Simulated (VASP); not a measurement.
# Si5H2Cl in VASP: further runs

The runs below take Si5H2Cl through single point, with PBE+D3(BJ).

All numbers are computed with VASP 6.6.1; they aren't measurements. Logs are shortened: lines on timing, memory, paths and dates and some standing lists are left out, and cuts for length are marked.

### Step 1. The cell of the first run

The cell holds a slab with vacuum, 32 atoms: a = 7.679 Å, b = 7.679 Å, c = 20.220 Å, α = 90.00°, β = 90.00°, γ = 90.00°.

### Step 2. Single point, PBE+D3(BJ)

The input, INCAR:

```
SYSTEM = Si5H2Cl
PREC = Accurate ; ENCUT = 400
EDIFF = 1E-6 ; ISMEAR = -1
SIGMA = 0.02 ; LREAL = Auto
LASPH = .True. ; NELM = 120
ALGO = Normal ; ISIF = 2
LWAVE = .False. ; LCHARG = .False.
GGA = PE ; IVDW = 12
NBANDS = 80 ; GGA_COMPAT = .False.
NELMDL = -8
```

The input, KPOINTS:

```
Automatic mesh
0
Gamma
  1 1 1
  0 0 0
```

The input, POSCAR:

```
Si5H2Cl
1.0
    7.6791800000      0.0000000000      0.0000000000
    0.0000000000      7.6791800000      0.0000000000
    0.0000000000      0.0000000000     20.2197350000
H Si Cl
8 20 4
Direct
    0.4093920000      0.0000000000      0.0494566000
    0.0906080000      0.0000000000      0.0494566000
    0.9093920000      0.0000000000      0.0494566000
    0.5906080000      0.0000000000      0.0494566000
    0.4093920000      0.5000000000      0.0494566000
    0.0906080000      0.5000000000      0.0494566000
    0.9093920000      0.5000000000      0.0494566000
    0.5906080000      0.5000000000      0.0494566000
    0.2500000000      0.0000000000      0.0922613000
    0.7500000000      0.0000000000      0.0922613000
    0.2500000000      0.5000000000      0.0922613000
    0.7500000000      0.5000000000      0.0922613000
    0.2494490142      0.2502688056      0.1548780806
    0.7498488353      0.2491789391      0.1549953420
    0.2504418897      0.7510425595      0.1603338556
    0.7506380000      0.7496969019      0.1591555446
    0.0005429890      0.2528598891      0.2171411758
    0.4989047862      0.2540839088      0.2169207080
   -0.0009313933      0.7497002894      0.2266254459
    0.5022593769      0.7498432637      0.2264399378
   -0.0067068439      0.0063915814      0.2882346844
    0.5115994999      0.0071172758      0.2873126648
   -0.0018113613      0.4935179123      0.2878661379
    0.5027021930      0.4942433760      0.2881371741
    0.2525699828      0.1086131547      0.3227054092
    0.7512234073      0.1005689445      0.3494457889
    0.2505412658      0.4132367193      0.3435565351
    0.7510742654      0.4179531784      0.3472240025
    0.7400481662      0.0098537260      0.4444811499
    0.2545549637      0.4433475874      0.4445599722
    0.7554564496      0.5205178168      0.4406594830
    0.5767238434      0.2368780755      0.5620451257
```

Potentials or basis: VASP PAW PBE potentials, release 64 (H, Si, Cl).

Command:

```sh
$ cat potpaw_PBE.64/H/POTCAR potpaw_PBE.64/Si/POTCAR potpaw_PBE.64/Cl/POTCAR > POTCAR
$ mpirun -np 1 vasp_gam > vasp.out
```

OUTCAR:

```text
SYSTEM = Si5H2Cl
   PREC = Accurate
   ENCUT = 400
   EDIFF = 1E-6
   ISMEAR = -1
   LREAL = Auto
   LASPH = .True.
   NELM = 120
   ISIF = 2
   GGA = PE
   IVDW = 12
   NELMDL = -8
 IVDW          = 12

 ion  position               nearest neighbor table
   1  0.409  0.000  0.049-   9 1.50
   2  0.091  0.000  0.049-   9 1.50
   3  0.909  0.000  0.049-  10 1.50
   4  0.591  0.000  0.049-  10 1.50
   5  0.409  0.500  0.049-  11 1.50
   6  0.091  0.500  0.049-  11 1.50
   7  0.909  0.500  0.049-  12 1.50
   8  0.591  0.500  0.049-  12 1.50
   9  0.250  0.000  0.092-   1 1.50   2 1.50  13 2.30  15 2.36
  10  0.750  0.000  0.092-   3 1.50   4 1.50  14 2.30  16 2.35
  11  0.250  0.500  0.092-   5 1.50   6 1.50  13 2.30  15 2.37
  12  0.750  0.500  0.092-   7 1.50   8 1.50  14 2.31  16 2.35
  13  0.249  0.250  0.155-  17 2.29  18 2.29  11 2.30   9 2.30
  14  0.750  0.249  0.155-  10 2.30  18 2.30  17 2.30  12 2.31
  15  0.250  0.751  0.160-  19 2.35  20 2.35   9 2.36  11 2.37
  16  0.751  0.750  0.159-  20 2.34  19 2.35  12 2.35  10 2.35
  17  0.001  0.253  0.217-  13 2.29  14 2.30  23 2.34  21 2.38  25 3.09
  18  0.499  0.254  0.217-  13 2.29  14 2.30  24 2.34  22 2.37  25 3.07
  19  0.999  0.750  0.227-  23 2.32  21 2.33  16 2.35  15 2.35
  20  0.502  0.750  0.226-  24 2.33  22 2.33  16 2.34  15 2.35
  21  0.993  0.006  0.288-  25 2.25  19 2.33  26 2.35  17 2.38
  22  0.512  0.007  0.287-  25 2.25  20 2.33  26 2.34  18 2.37
  23  0.998  0.494  0.288-  28 2.32  27 2.32  19 2.32  17 2.34
  24  0.503  0.494  0.288-  27 2.32  28 2.33  20 2.33  18 2.34
  25  0.253  0.109  0.323-  21 2.25  22 2.25  27 2.38  18 3.07  17 3.09
  26  0.751  0.101  0.349-  29 2.05  22 2.34  21 2.35  28 2.44
  27  0.251  0.413  0.344-  30 2.06  24 2.32  23 2.32  25 2.38
  28  0.751  0.418  0.347-  31 2.05  23 2.32  24 2.33  26 2.44
  29  0.740  0.010  0.444-  26 2.05
  30  0.255  0.443  0.445-  27 2.06
  31  0.755  0.521  0.441-  28 2.05
  32  0.577  0.237  0.562-

  LATTYP: Found a simple tetragonal cell.
 ALAT       =     7.6791800000
 C/A-ratio  =     2.6330591287

  Lattice vectors:

 A1 = (   7.6791800000,   0.0000000000,   0.0000000000)
 A2 = (   0.0000000000,   7.6791800000,   0.0000000000)
 A3 = (   0.0000000000,   0.0000000000,  20.2197350000)

Analysis of symmetry for initial positions (statically):
=====================================================================
 Subroutine PRICEL returns:
 Original cell was already a primitive cell.

 Routine SETGRP: Setting up the symmetry group for a
 simple tetragonal supercell.

 Subroutine GETGRP returns: Found  1 space group operations
 (whereof  1 operations were pure point group operations)
 out of a pool of 16 trial point group operations.

The static configuration has the point symmetry C_1 .

Analysis of symmetry for dynamics (positions and initial velocities):
=====================================================================
 Subroutine PRICEL returns:
 Original cell was already a primitive cell.

 Routine SETGRP: Setting up the symmetry group for a
 simple tetragonal supercell.

 Subroutine GETGRP returns: Found  1 space group operations
 (whereof  1 operations were pure point group operations)
 out of a pool of 16 trial point group operations.

The dynamic configuration has the point symmetry C_1 .

 Subroutine INISYM returns: Found  1 space group operations
 (whereof  1 operations are pure point group operations),
 and found     1 'primitive' translations

----------------------------------------------------------------------------------------

                                     Primitive cell

  volume of cell :    1192.3538

  direct lattice vectors                    reciprocal lattice vectors
     7.679180000  0.000000000  0.000000000     0.130222237  0.000000000  0.000000000
     0.000000000  7.679180000  0.000000000     0.000000000  0.130222237  0.000000000
     0.000000000  0.000000000 20.219735000     0.000000000  0.000000000  0.049456632

  length of vectors
     7.679180000  7.679180000 20.219735000     0.130222237  0.130222237  0.049456632

  position of ions in fractional coordinates (direct lattice)
     0.409392000  0.000000000  0.049456600
     0.090608000  0.000000000  0.049456600
     0.909392000  0.000000000  0.049456600
     0.590608000  0.000000000  0.049456600
     0.409392000  0.500000000  0.049456600
     0.090608000  0.500000000  0.049456600
[... 24 lines left out ...]
     0.755456450  0.520517817  0.440659483
     0.576723843  0.236878076  0.562045126

  ion indices of the primitive-cell ions
   primitive index   ion index
                 1           1
                 2           2
                 3           3
                 4           4
                 5           5
                 6           6
[... 24 lines left out ...]
                31          31
                32          32

----------------------------------------------------------------------------------------

 KPOINTS: Automatic mesh

Automatic generation of k-mesh.
 Grid dimensions read from file:
 generate k-points for:    1    1    1

 Generating k-lattice:

  Cartesian coordinates                     Fractional coordinates (reciprocal lattice)
     0.130222237  0.000000000  0.000000000     1.000000000  0.000000000  0.000000000
     0.000000000  0.130222237  0.000000000     0.000000000  1.000000000  0.000000000
     0.000000000  0.000000000  0.049456632     0.000000000  0.000000000  1.000000000

  Length of vectors
     0.130222237  0.130222237  0.049456632

  Shift w.r.t. Gamma in fractional coordinates (k-lattice)
     0.000000000  0.000000000  0.000000000

 Subroutine IBZKPT returns following result:
 ===========================================

 Found      1 irreducible k-points:

 Following reciprocal coordinates:
            Coordinates               Weight
  0.000000  0.000000  0.000000      1.000000
   k-points           NKPTS =      1   k-points in BZ     NKDIM =      1   number of bands    NBANDS=     80
   number of dos      NEDOS =    301   number of ions     NIONS =     32
   total plane-waves  NPLWV = 350000
   dimension x,y,z NGX =    50 NGY =   50 NGZ =  140
   dimension x,y,z NGXF=   100 NGYF=  100 NGZF=  280
   ions per type =               8  20   4
   NGX,Y,Z   is equivalent  to a cutoff of  10.82, 10.82, 11.51 a.u.
   NGXF,Y,Z  is equivalent  to a cutoff of  21.65, 21.65, 23.02 a.u.
 SYSTEM =  Si5H2Cl
   PREC   = accura    normal or accurate (medium, high low for compatibility)
   ISTART =      0    job   : 0-new  1-cont  2-samecut
   ICHARG =      2    charge: 1-file 2-atom 10-const
   ISPIN  =      1    spin polarized calculation?
   LNONCOLLINEAR =      F non collinear calculations
   LSORBIT =      F    spin-orbit coupling
   LASPH  =      T    aspherical Exc in radial PAW
   ENCUT  =  400.0 eV  29.40 Ry    5.42 a.u.  12.52 12.52 32.97*2*pi/ulx,y,z
   NELM   =    120;   NELMIN=  2; NELMDL= -8     # of ELM steps
   EDIFF  = 0.1E-05   stopping-criterion for ELM
   LREAL  =      T    real-space projection
   EDIFFG = 0.1E-04   stopping-criterion for IOM
   NSW    =      0    number of steps for IOM
   IBRION =     -1    ionic relax: 0-MD 1-quasi-New 2-CG
   NFREE  =      0    steps in history (QN), initial steepest desc. (CG)
   ISIF   =      2    stress and relaxation
   ISYM   =      2    0-nonsym 1-usesym 2-fastsym
   POTIM  = 0.5000    time-step for ionic-motion
   TEBEG  =    0.0;   TEEND  =   0.0 temperature during run
   PSTRESS=    0.0 pullay stress
   NELECT =     116.0000    total number of electrons
   NUPDOWN=      -1.0000    fix difference up-down
   EMIN   =  10.00;   EMAX   =-10.00  energy-range for DOS
   EFERMI =   0.00;   METHOD = LEGACY
   ISMEAR =    -1;   SIGMA  =   0.02  broadening in eV -4-tet -1-fermi 0-gaus
   EFERMI_NEDOS =   21; number of points for ismear=-14 and -15
   IALGO  =     38    algorithm
   IMIX   =      4    mixing-type and parameters
     AMIX     =   0.40;   BMIX     =  1.00
     AMIX_MAG =   1.60;   BMIX_MAG =  1.00
  volume/ion in A,a.u.               =      37.26       251.45
  Fermi-wavevector in a.u.,A,eV,Ry     =   0.752938  1.422846  7.713352  0.566915
  Thomas-Fermi vector in A             =   1.850263
   LORBIT       =      0    0 simple, 1 ext, 2 COOP (PROOUT), +10 PAW based schemes
   GGA     = PE    functional components
   LHFCALC =     F    Hartree Fock is set to
   AEXX    =    0.0000 exact exchange contribution
   IVDW    =    12    specifies the selected vdW correction
   LEPSILON=     F    determine dielectric tensor
   LRPA    =     F    only Hartree local field effects (RPA)
 non-spin polarized calculation
  energy-cutoff  :      400.00
  volume of cell :     1192.35
 maximum number of plane-waves:     10841
 NGX is ok and might be reduce to    50
   NGX = 25   NGY = 25   NGZ = 65

 number of electron     115.9999989 magnetization

 Free energy of the ion-electron system (eV)
  ---------------------------------------------------
  ext. energy  EPLUGINS =         0.00000000
  ---------------------------------------------------
  free energy    TOTEN  =      -134.90774404 eV

  energy without entropy =     -134.86813445  energy(sigma->0) =     -134.88793925

 E-fermi :  -1.1793     XC(G=0):  -4.7952

 val. band max:       -1.2264575934   @ k =   0.0000   0.0000   0.0000
 cond. band min:      -1.1455149879   @ k =   0.0000   0.0000   0.0000
 fundamental gap:      0.0809426055
 Fermi energy:        -1.1793108748

 k-point     1 :       0.0000    0.0000    0.0000
  band No.  band energies     occupation
      1     -16.9355      2.00000
      2     -16.8580      2.00000
      3     -16.7103      2.00000
      4     -13.1790      2.00000
      5     -13.1004      2.00000
      6     -11.8155      2.00000
[... 62 lines left out ...]
     69       1.1391      0.00000
     70       1.4873      0.00000
 [bands above 70 left out]

------------------------ aborting loop because EDIFF is reached ----------------------------------------

 Edisp (eV)   -5.64532

 E8    (eV) :    -2.3165

  FORCE on cell =-STRESS in cart. coord.  units (eV):
  Direction    XX          YY          ZZ          XY          YZ          ZX
  --------------------------------------------------------------------------------------
  -------------------------------------------------------------------------------------
  Total      35.27816    10.43337    -2.49524    -0.04735    -0.01521    -0.26482
  in kB      47.40360    14.01942    -3.35288    -0.06362    -0.02044    -0.35584
  external pressure =       19.36 kB  Pullay stress =        0.00 kB

 VOLUME and BASIS-vectors are now :
 -----------------------------------------------------------------------------
  energy-cutoff  :      400.00
  volume of cell :     1192.35
      direct lattice vectors                 reciprocal lattice vectors
     7.679180000  0.000000000  0.000000000     0.130222237  0.000000000  0.000000000
     0.000000000  7.679180000  0.000000000     0.000000000  0.130222237  0.000000000
     0.000000000  0.000000000 20.219735000     0.000000000  0.000000000  0.049456632

 POSITION                                       TOTAL-FORCE (eV/Angst)
 -----------------------------------------------------------------------------------
      3.14379      0.00000      1.00000        -0.892637     -0.065067      0.123992
      0.69580      0.00000      1.00000         0.892550     -0.069615      0.128847
      6.98338      0.00000      1.00000        -0.894649     -0.050572      0.130141
      4.53539      0.00000      1.00000         0.895298     -0.061784      0.131189
      3.14379      3.83959      1.00000        -0.902565      0.082246      0.127886
      0.69580      3.83959      1.00000         0.891876      0.093912      0.124578
[... 24 lines left out ...]
      5.80129      3.99715      8.91002         0.002539     -0.012340     -0.030920
      4.42877      1.81903     11.36440        -0.034423     -0.005544     -0.019417
 -----------------------------------------------------------------------------------
    total drift:                               -0.004119      0.001326      0.002588

  FREE ENERGIE OF THE ION-ELECTRON SYSTEM (eV)
  ---------------------------------------------------
  free  energy   TOTEN  =      -140.5530609338 eV

  energy  without entropy=     -140.5134513475  energy(sigma->0) =     -140.53325614
```

Wall time 7.4 min (1 thread of Intel Xeon (Emerald Rapids), shared host); peak memory 0.72 GiB.

Results:

```
Free energy                : -140.5531 eV
Largest force              : 0.918 eV/Å
Dispersion energy per atom : -0.176 eV
```

Forces in eV/Å, atoms in the order of the input:
```
H   -0.893 -0.065  0.124
H    0.893 -0.070  0.129
H   -0.895 -0.051  0.130
H    0.895 -0.062  0.131
H   -0.903  0.082  0.128
H    0.892  0.094  0.125
H   -0.897  0.029  0.131
H    0.906  0.037  0.142
Si   0.016 -0.190 -0.220
Si   0.002 -0.232 -0.332
Si   0.001  0.256 -0.173
Si   0.021  0.189 -0.269
Si  -0.007 -0.020  0.000
Si  -0.004  0.002  0.002
Si  -0.001  0.003 -0.002
Si  -0.002  0.003  0.002
Si  -0.002 -0.002 -0.001
Si  -0.021  0.000  0.001
Si  -0.002 -0.008  0.004
Si   0.002 -0.003  0.002
Si   0.005  0.007 -0.006
Si   0.004  0.014 -0.015
Si  -0.002 -0.012 -0.008
Si   0.012 -0.010 -0.003
Si   0.012  0.004 -0.004
Si  -0.004 -0.034  0.051
Si   0.008  0.007  0.054
Si  -0.002  0.023  0.064
Cl   0.005  0.021 -0.083
Cl  -0.008  0.002 -0.055
Cl   0.003 -0.012 -0.031
Cl  -0.034 -0.006 -0.019
```

Levels at points of the mesh, in eV from the Fermi level:
| k point | band 54 | band 55 | band 56 | band 57 | band 58 | band 59 | band 60 | band 61 | band 62 | band 63 |
| --- | --- | --- | --- | --- | --- | --- | --- | --- | --- | --- |
| (0.00, 0.00, 0.00) | -1.07 | -0.73 | -0.12 | -0.05 | -0.05 | 0.03 | 0.74 | 1.10 | 1.20 | 1.70 |

Caveat: the k points lie up to 0.82 Å⁻¹ apart, too coarse for converged energies, forces and pressures; there is no dipole correction, which matters where the two faces differ.

(Part 1 of 2 ends here.)
